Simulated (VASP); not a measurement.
# DyBe2F2 (Cmmm) in VASP: further runs, part 2 of 2

VASP 6.6.1.

### 3 Single point, PBE

This run uses another cell than the first one, of 23.76 Å³/atom.

INCAR

```
PREC     = Accurate       # precision mode
ENCUT    = 600            # plane-wave cutoff, eV
EDIFF    = 1E-6           # SCF threshold, eV
ISMEAR   = 0              # smearing method
SIGMA    = 0.1            # smearing width, eV
LREAL    = False          # projectors in reciprocal space
LASPH    = True           # aspherical terms in the spheres
NELM     = 200            # most SCF steps
ALGO     = Normal         # electronic algorithm
ISIF     = 2              # what is computed and relaxed
LWAVE    = False          # write WAVECAR
LCHARG   = False          # write CHGCAR
GGA      = PE             # functional
NBANDS   = 22             # bands
GGA_COMPAT= False        
LMAXMIX  = 6              # l up to which the mixer works
```

KPOINTS

```
regular mesh
0
Gamma
  4 4 4
```

POSCAR

```
DyBe2F2
1.0
    5.3950350879     -1.8961983170      0.0000000000
    5.3950350879      1.8961983170      0.0000000000
    0.0000000000      0.0000000000      5.8065311001
Dy Be F
1 2 2
Direct
    0.0000000000      0.0000000000      0.5000000000
    0.7299701412      0.7299701412      0.5000000000
    0.2700298588      0.2700298588      0.5000000000
    0.5000000000      0.5000000000      0.2831558118
    0.5000000000      0.5000000000      0.7168441882
```

Potentials or basis: VASP PAW PBE potentials, release 64 (Dy_3, Be, F), 4f in core.

Launch:

```console
> cat potpaw_PBE.64/Dy_3/POTCAR potpaw_PBE.64/Be/POTCAR potpaw_PBE.64/F/POTCAR > POTCAR
> mpirun -np 1 vasp_std > vasp.out
```

OUTCAR:

```text
PREC = Accurate
   ENCUT = 600
   EDIFF = 1E-6
   ISMEAR = 0
   LREAL = False
   LASPH = True
   NELM = 200
   ISIF = 2
   GGA = PE

 ion  position               nearest neighbor table
   1  0.000  0.000  0.500-   4 2.28   5 2.28   4 2.28   5 2.28   2 2.91   3 2.91
   2  0.730  0.730  0.500-   3 1.94   3 1.94   1 2.91
   3  0.270  0.270  0.500-   2 1.94   2 1.94   1 2.91
   4  0.500  0.500  0.283-   1 2.28   1 2.28
   5  0.500  0.500  0.717-   1 2.28   1 2.28

  LATTYP: Found a base centered orthorhombic cell.
 ALAT       =     3.7923966340
 B/A-ratio  =     2.8451850418
 C/A-ratio  =     1.5310980524

  Lattice vectors:

 A1 = (  -5.3950350879,  -1.8961983170,   0.0000000000)
 A2 = (   5.3950350879,  -1.8961983170,   0.0000000000)
 A3 = (   0.0000000000,   0.0000000000,   5.8065311001)

Analysis of symmetry for initial positions (statically):
=====================================================================
 Subroutine PRICEL returns:
 Original cell was already a primitive cell.

 Routine SETGRP: Setting up the symmetry group for a
 base centered orthorhombic supercell.

 Subroutine GETGRP returns: Found  8 space group operations
 (whereof  8 operations were pure point group operations)
 out of a pool of  8 trial point group operations.

The static configuration has the point symmetry D_2h.

Analysis of symmetry for dynamics (positions and initial velocities):
=====================================================================
 Subroutine PRICEL returns:
 Original cell was already a primitive cell.

 Routine SETGRP: Setting up the symmetry group for a
 base centered orthorhombic supercell.

[... 120 lines left out ...]
   EFERMI =   0.00;   METHOD = LEGACY
   ISMEAR =     0;   SIGMA  =   0.10  broadening in eV -4-tet -1-fermi 0-gaus
   EFERMI_NEDOS =   21; number of points for ismear=-14 and -15
   IALGO  =     38    algorithm
   IMIX   =      4    mixing-type and parameters
     AMIX     =   0.40;   BMIX     =  1.00
     AMIX_MAG =   1.60;   BMIX_MAG =  1.00
  volume/ion in A,a.u.               =      23.76       160.34
  Fermi-wavevector in a.u.,A,eV,Ry     =   0.999051  1.887933 13.580025  0.998104
  Thomas-Fermi vector in A             =   2.131316
   LORBIT       =      0    0 simple, 1 ext, 2 COOP (PROOUT), +10 PAW based schemes
   GGA     = PE    functional components
   LHFCALC =     F    Hartree Fock is set to
   AEXX    =    0.0000 exact exchange contribution
   IVDW    =     0    specifies the selected vdW correction
   LEPSILON=     F    determine dielectric tensor
   LRPA    =     F    only Hartree local field effects (RPA)
 non-spin polarized calculation
 Gauss-broadening in eV      SIGMA  =   0.10
  energy-cutoff  :      600.00
  volume of cell :      118.80
 maximum number of plane-waves:      3999
 NGX is ok and might be reduce to    48
   NGX = 23   NGY = 23   NGZ = 23

 number of electron      26.9999993 magnetization

 Free energy of the ion-electron system (eV)
  ---------------------------------------------------
  ext. energy  EPLUGINS =         0.00000000
  ---------------------------------------------------
  free energy    TOTEN  =       -21.96218832 eV

  energy without entropy =      -21.95120824  energy(sigma->0) =      -21.95669828

 E-fermi :   0.4517     XC(G=0):  -6.9856

 val. band max:        0.4497090835   @ k =   0.5000   0.5000   0.2500
 cond. band min:       0.6478489553   @ k =   0.5000   0.5000   0.0000
 fundamental gap:      0.1981398718
 Fermi energy:         0.4517285692

 k-point     1 :       0.0000    0.0000    0.0000
  band No.  band energies     occupation
      1     -24.8794      2.00000
      2     -24.0193      2.00000
      3     -23.5543      2.00000
      4     -23.5009      2.00000
      5     -22.4201      2.00000
      6      -6.5419      2.00000
[... 514 lines left out ...]
     21       7.1271      0.00000
     22       7.3100      0.00000

------------------------ aborting loop because EDIFF is reached ----------------------------------------

  FORCE on cell =-STRESS in cart. coord.  units (eV):
  Direction    XX          YY          ZZ          XY          YZ          ZX
  --------------------------------------------------------------------------------------
  -------------------------------------------------------------------------------------
  Total        0.1019687      0.2095015      0.1438199     -0.0000000      0.0000000      0.0000000
  in kB        1.3751576      2.8253548      1.9395672     -0.0000000      0.0000000      0.0000000
  external PRESSURE =       2.0466932 kB  Pullay stress =       0.0000000 kB

 VOLUME and BASIS-vectors are now :
 -----------------------------------------------------------------------------
  energy-cutoff  :      600.00
  volume of cell :      118.80
      direct lattice vectors                 reciprocal lattice vectors
     5.395035088 -1.896198317  0.000000000     0.092677803 -0.263685499  0.000000000
     5.395035088  1.896198317  0.000000000     0.092677803  0.263685499  0.000000000
     0.000000000  0.000000000  5.806531100     0.000000000  0.000000000  0.172219865

 POSITION                                       TOTAL-FORCE (eV/Angst)
 -----------------------------------------------------------------------------------
      0.00000      0.00000      2.90327         0.000000      0.000000      0.000000
      7.87643      0.00000      2.90327        -0.010779      0.000000      0.000000
      2.91364      0.00000      2.90327         0.010779      0.000000      0.000000
      5.39504      0.00000      1.64415         0.000000      0.000000     -0.054874
      5.39504      0.00000      4.16238         0.000000      0.000000      0.054874
 -----------------------------------------------------------------------------------
    total drift:                                0.000000     -0.000000      0.000000

  FREE ENERGIE OF THE ION-ELECTRON SYSTEM (eV)
  ---------------------------------------------------
  free  energy   TOTEN  =       -21.9621883154 eV

  energy  without entropy=      -21.9512082379  energy(sigma->0) =      -21.95669828
```

OSZICAR:

```text
N       E                     dE             d eps       ncg     rms          rms(c)
DAV:   1     0.211957505719E+03    0.21196E+03   -0.12657E+04   924   0.115E+03
DAV:   2    -0.172938471460E+01   -0.21369E+03   -0.20395E+03  1152   0.321E+02
DAV:   3    -0.240654064949E+02   -0.22336E+02   -0.22067E+02  1154   0.961E+01
DAV:   4    -0.246836423464E+02   -0.61824E+00   -0.61678E+00  1226   0.201E+01
DAV:   5    -0.247026110556E+02   -0.18969E-01   -0.18961E-01  1182   0.287E+00    0.218E+01
DAV:   6    -0.222844637632E+02    0.24181E+01   -0.79164E+00  1268   0.179E+01    0.165E+01
DAV:   7    -0.219900946189E+02    0.29437E+00   -0.89231E-01  1194   0.535E+00    0.871E+00
DAV:   8    -0.219596478661E+02    0.30447E-01   -0.22987E-01  1186   0.262E+00    0.717E-01
DAV:   9    -0.219573145737E+02    0.23333E-02   -0.38902E-02  1148   0.106E+00    0.371E-01
DAV:  10    -0.219601968935E+02   -0.28823E-02   -0.55491E-03  1192   0.547E-01    0.220E-01
DAV:  11    -0.219620427628E+02   -0.18459E-02   -0.18684E-03  1008   0.225E-01    0.673E-02
DAV:  12    -0.219621434370E+02   -0.10067E-03   -0.37013E-04  1116   0.114E-01    0.207E-02
DAV:  13    -0.219621848459E+02   -0.41409E-04   -0.50787E-05  1048   0.397E-02    0.841E-03
DAV:  14    -0.219621878913E+02   -0.30454E-05   -0.65202E-06  1070   0.141E-02    0.295E-03
DAV:  15    -0.219621883154E+02   -0.42408E-06   -0.85548E-07   916   0.635E-03
   1 F= -.21962188E+02 E0= -.21956698E+02  d E =-.109801E-01
```

Wall time 41 s (1 thread of Intel Xeon 6975P-C (Granite Rapids), shared host); peak memory 0.36 GiB.

Results:

| Property | Result |
| --- | --- |
| Free energy | -21.9622 eV |
| Pressure | 0.2 GPa |
| Largest force | 0.055 eV/Å |
| Band gap on the k mesh | zero (an odd number of electrons rules out a gap without spin polarisation) |

Forces on the atoms (eV/Å):
```
Dy   0.000  0.000  0.000
Be  -0.011  0.000  0.000
Be   0.011  0.000  0.000
F    0.000  0.000 -0.055
F    0.000  0.000  0.055
```

Levels at points of the mesh, in eV from the Fermi level:
```csv
k point,band 11,band 12,band 13,band 14,band 15,band 16
"(0.00, 0.00, 0.00)",-4.90,-4.70,-0.36,0.27,0.71,1.97
"(0.50, 0.00, 0.00)",-4.90,-3.06,-2.60,0.69,1.45,2.12
"(0.50, 0.50, 0.00)",-4.70,-3.54,-1.76,0.20,0.30,2.24
"(0.00, 0.00, 0.50)",-5.05,-4.81,-0.35,-0.30,0.73,2.59
"(0.50, 0.00, 0.50)",-5.19,-3.03,-2.55,0.71,1.17,2.22
"(0.50, 0.50, 0.50)",-5.05,-3.51,-1.68,-0.18,0.31,2.67
```

Caveat: the k points lie up to 0.44 Å⁻¹ apart, too coarse for converged energies and pressures of a metal; spin-orbit coupling is left out, which moves the levels of the heavy elements; the 4f electrons are frozen in the core, so they carry no moment and show no levels; an odd number of electrons without spin polarisation forces a metal; a magnetic or distorted state may lie lower; the run has no spin polarisation. Spin polarisation is off, so any magnetic state and its effect on volume and gap are missing.

### 4 Single point, PBE

This run uses another cell than the first one, of 23.69 Å³/atom.

INCAR

```
PREC = Accurate ; ENCUT = 600
EDIFF = 1E-6 ; ISMEAR = 0
SIGMA = 0.1 ; LREAL = F
LASPH = T ; NELM = 200
ALGO = Normal ; ISIF = 2
LWAVE = F ; LCHARG = F
GGA = PE ; NBANDS = 22
GGA_COMPAT = F ; LMAXMIX = 6
```

KPOINTS

```
Automatic mesh
0
Gamma
  6 6 4
```

POSCAR

```
DyBe2F2
1.0
    1.8984891447     -5.3744089476      0.0000000000
    1.8984891447      5.3744089476      0.0000000000
    0.0000000000      0.0000000000      5.8039780239
Dy Be F
1 2 2
Direct
    0.0000000000      0.0000000000      0.5000000000
    0.7297313265      0.2702686735      0.5000000000
    0.2702686735      0.7297313265      0.5000000000
    0.5000000000      0.5000000000      0.7150298035
    0.5000000000      0.5000000000      0.2849701965
```

Potentials or basis: VASP PAW PBE potentials, release 64 (Dy_3, Be, F), 4f in core.

Launch:

```console
> cat potpaw_PBE.64/Dy_3/POTCAR potpaw_PBE.64/Be/POTCAR potpaw_PBE.64/F/POTCAR > POTCAR
> mpirun -np 1 vasp_std > vasp.out
```

OUTCAR:

```text
PREC = Accurate
   ENCUT = 600
   EDIFF = 1E-6
   ISMEAR = 0
   LREAL = F
   LASPH = T
   NELM = 200
   ISIF = 2
   GGA = PE

 ion  position               nearest neighbor table
   1  0.000  0.000  0.500-   4 2.27   5 2.27   4 2.27   5 2.27   2 2.91   3 2.91
   2  0.730  0.270  0.500-   3 1.95   3 1.95   1 2.91
   3  0.270  0.730  0.500-   2 1.95   2 1.95   1 2.91
   4  0.500  0.500  0.715-   1 2.27   1 2.27
   5  0.500  0.500  0.285-   1 2.27   1 2.27
[... 805 lines left out ...]
  Direction    XX          YY          ZZ          XY          YZ          ZX
  --------------------------------------------------------------------------------------
  -------------------------------------------------------------------------------------
  Total        0.5165949     -0.2120049      0.1444612      0.0000000      0.0000000      0.0000000
  in kB        6.9882129     -2.8678855      1.9541922      0.0000000      0.0000000      0.0000000
  external PRESSURE =       2.0248399 kB  Pullay stress =       0.0000000 kB

 VOLUME and BASIS-vectors are now :
 -----------------------------------------------------------------------------
  energy-cutoff  :      600.00
  volume of cell :      118.44
      direct lattice vectors                 reciprocal lattice vectors
     1.898489145 -5.374408948  0.000000000     0.263367321 -0.093033486  0.000000000
     1.898489145  5.374408948  0.000000000     0.263367321  0.093033486  0.000000000
     0.000000000  0.000000000  5.803978024     0.000000000  0.000000000  0.172295621

 POSITION                                       TOTAL-FORCE (eV/Angst)
 -----------------------------------------------------------------------------------
      0.00000      0.00000      2.90199        -0.000000      0.000000      0.000000
      1.89849     -2.46934      2.90199        -0.000000      0.026120      0.000000
      1.89849      2.46934      2.90199        -0.000000     -0.026120      0.000000
      1.89849      0.00000      4.15002        -0.000000      0.000000      0.110194
      1.89849      0.00000      1.65396         0.000000      0.000000     -0.110194
 -----------------------------------------------------------------------------------
    total drift:                               -0.000000     -0.000000      0.000000

  FREE ENERGIE OF THE ION-ELECTRON SYSTEM (eV)
  ---------------------------------------------------
  free  energy   TOTEN  =       -21.8975501828 eV

  energy  without entropy=      -21.8785882196  energy(sigma->0) =      -21.88806920
```

It took 75 s on 1 thread of Intel Xeon 6975P-C (Granite Rapids), shared host; peak memory 0.4 GiB.

What came out:

```yaml
Free_energy: -21.8976 eV
Pressure: 0.2 GPa
Largest_force: 0.110 eV/Å
Band_gap_on_the_k_mesh: zero (an odd number of electrons rules out a gap without spin polarisation)
```

Forces on the atoms (eV/Å):
```
Dy   0.000  0.000  0.000
Be   0.000  0.026  0.000
Be   0.000 -0.026  0.000
F    0.000  0.000  0.110
F    0.000  0.000 -0.110
```

Stress tensor (GPa, compression positive):
```
 0.70  0.00  0.00
 0.00 -0.29  0.00
 0.00  0.00  0.20
```

Levels at points of the mesh, in eV from the Fermi level:
| k point | band 11 | band 12 | band 13 | band 14 | band 15 | band 16 |
| --- | --- | --- | --- | --- | --- | --- |
| (0.00, 0.00, 0.00) | -4.97 | -4.79 | -0.45 | 0.23 | 0.68 | 1.90 |
| (0.50, 0.00, 0.00) | -4.97 | -3.13 | -2.66 | 0.63 | 1.37 | 2.06 |
| (0.50, 0.50, 0.00) | -4.78 | -3.59 | -1.83 | 0.14 | 0.24 | 2.17 |
| (0.00, 0.00, 0.50) | -5.12 | -4.88 | -0.44 | -0.35 | 0.70 | 2.51 |
| (0.50, 0.00, 0.50) | -5.25 | -3.10 | -2.60 | 0.64 | 1.09 | 2.16 |
| (0.50, 0.50, 0.50) | -5.12 | -3.55 | -1.76 | -0.23 | 0.24 | 2.55 |

Caveat: spin-orbit coupling is left out, which moves the levels of the heavy elements; the 4f electrons are frozen in the core, so they carry no moment and show no levels; an odd number of electrons without spin polarisation forces a metal; a magnetic or distorted state may lie lower; the run has no spin polarisation. With open d or f shells a metallic result of PBE can be an artefact of self-interaction; +U or a hybrid may open a gap.

### 5 The runs side by side

```csv
cell,k mesh,gap on the mesh (eV),pressure (GPa),largest force (eV/Å)
"a = 4.011, b = 4.011, c = 4.908 Å, angles 90.0, 90.0, 97.0°, 5 atoms, atomic positions A",4 × 4 × 4,none,174.9,95.74
"a = 5.719, b = 5.719, c = 5.807 Å, angles 90.0, 90.0, 38.7°, 5 atoms, atomic positions B",4 × 4 × 4,none,0.2,0.05
"a = 5.700, b = 5.700, c = 5.804 Å, angles 90.0, 90.0, 141.1°, 5 atoms, atomic positions C",6 × 6 × 4,none,0.2,0.11
```

Alike in all rows: task single point; level PBE; potentials or basis VASP PAW PBE potentials, release 64 (Dy_3, Be, F), 4f in core; no spin polarisation; cutoff (eV) 600; smearing gaussian 0.1 eV.

Caveats: some runs use coarse meshes; spin-orbit coupling is left out, which moves the levels of the heavy elements; the 4f electrons are frozen in the core, so they carry no moment and show no levels; an odd number of electrons without spin polarisation forces a metal; a magnetic or distorted state may lie lower; the run has no spin polarisation; atoms lie so close that the PAW spheres overlap strongly, which falsifies energies and pressures (at least some runs).

Total energies depend on the potentials used, so only differences within one code and one set of settings carry meaning.
